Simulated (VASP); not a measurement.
**CaAl2Cu2: single point with r2SCAN**

Crystal: CaAl2Cu2.

```
Cu Al Ca
1.0
     0.00000    4.27301    0.00000
     4.27301    0.00000    0.00000
     2.13651    2.13651   -4.99146
Cu Al Ca
2 2 1
Cartesian
  4.2730 2.1365 -2.4957
  2.1365 4.2730 -2.4957
  2.1365 2.1365 -1.3373
  4.2730 4.2730 -3.6542
  0.0000 0.0000 0.0000
```

| Item | Value |
| --- | --- |
| Program | VASP 6.6.1 |
| Task | single point |
| Functional | r2SCAN |
| Potentials or basis | VASP PAW PBE potentials, release 64 (Cu, Al, Ca_sv) |
| Cutoff | 520 eV |
| k mesh | 6 × 6 × 6 |
| Occupations | fermi-dirac, width 0.0226 eV |
| Spin | no spin polarisation |

```json
{
 "Pressure": "0.1 GPa",
 "Largest force": "0.026 eV/Å",
 "Band gap on the k mesh": "zero (bands 19 and 20 overlap by 3.45 eV)"
}
```

Forces on the atoms (eV/Å):
```
Cu   0.000  0.000  0.000
Cu   0.000  0.000  0.000
Al   0.000  0.000  0.026
Al   0.000  0.000 -0.026
Ca   0.000  0.000  0.000
```

Stress tensor (GPa, compression positive):
```
 0.21  0.00  0.00
 0.00  0.21  0.00
 0.00  0.00 -0.04
```

Levels at points of the mesh, in eV from the Fermi level:
```tsv
k point	band 16	band 17	band 18	band 19	band 20	band 21	band 22	band 23
(0.00, 0.00, 0.00)	-2.24	-1.86	-0.77	-0.77	1.01	1.97	2.53	2.53
(0.50, 0.00, 0.00)	-3.44	-2.45	-1.62	0.60	2.14	2.26	2.34	3.18
(0.50, 0.50, 0.00)	-3.21	-2.25	-2.09	-1.69	-1.45	0.07	3.90	4.07
(0.00, 0.00, 0.50)	-2.78	-0.92	-0.92	0.30	1.95	3.57	3.66	3.66
```

It took 4.6 min on 1 thread of Intel(R) Xeon(R) 6975P-C (Granite Rapids) (shared host), peak memory 0.26 GiB.

Caveat: the PAW data sets were made with another functional, which shifts forces and pressure a little.
